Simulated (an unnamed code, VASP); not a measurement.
## One calculation of TiCdC4N4, two programs

```
Ti Cd C N
1.0
     6.36070    0.00000    0.00000
     0.00000    6.36070    0.00000
     0.00000    0.00000    6.36070
Ti Cd C N
1 1 4 4
Direct
  0.00000 0.00000 0.00000
  0.50000 0.50000 0.50000
  0.19538 0.19538 0.19538
  0.19538 0.80462 0.80462
  0.80462 0.19538 0.80462
  0.80462 0.80462 0.19538
  0.30162 0.30162 0.30162
  0.30162 0.69838 0.69838
  0.69838 0.30162 0.69838
  0.69838 0.69838 0.30162
```

Alike in both runs: functional PBE; k mesh 4 × 4 × 4; occupations gaussian, width 0.02 eV; collinear spin.

The unnamed code relaxed the structure, and its values are those at the end. VASP's run is a single point on that final structure, the one shown.

|  | VASP | unnamed code |
| --- | --- | --- |
| version | VASP 6.6.1 | unnamed code |
| potentials or method | VASP PAW PBE potentials, release 64 (Ti_sv, Cd, C, N) | scalar-relativistic, plane waves, PAW |
| plane-wave cutoff (eV) | 520 | 420 |
| valence electrons in the cell | 60 | 68 |

VASP gave:

| Property | Result |
| --- | --- |
| gap on the k mesh at the Fermi level (eV) | 0.91 |
| least direct gap on the mesh (eV) | 0.94 |
| pressure (GPa) | 0.4 |
| rms of the force components (eV/Å) | 0.178 |
| net moment per atom (μB) | 0.20 |
| size of the moment on the site where the two differ most (μB) | 1.32 |

Question: Which values does the unnamed code return?

Answer: gap on the k mesh at the Fermi level (eV): 0.91; least direct gap on the mesh (eV): 0.94; pressure (GPa): 0.0; rms of the force components (eV/Å): 0.001; net moment per atom (μB): 0.20; size of the moment on the site where the two differ most (μB): 1.07.

Site moments also hang on the region over which each program counts them. One of these differences is far larger than is usual between the two programs; its cause wasn't traced. VASP's potentials hold 60 valence electrons a cell and the unnamed code's 68, so a difference there can come from the potentials and not from the codes.

Noted on VASP's run: the standard files for N, O and F lose accuracy on very short bonds.

Run times:

|  | unnamed code | VASP |
| --- | --- | --- |
| wall time | 46 s | not given |
| run on | 1 thread | 1 core |
| processor | Intel Xeon Platinum 8488C (Sapphire Rapids) | Intel Xeon Platinum 8259CL (Skylake/Cascade Lake) |
| launch command | `dft run input.yaml --threads 1 --pin off --max-ram 2560MiB --backend cpu --events-out ev --progress --plain --runs-dir out` | `mpirun -np 1 vasp_std > vasp.out` |

Each run was timed once on a shared host, so it is rough. The unnamed code's time covers its whole relaxation, of 4 steps. The unnamed code was a development build. These times show the scale of the cost.
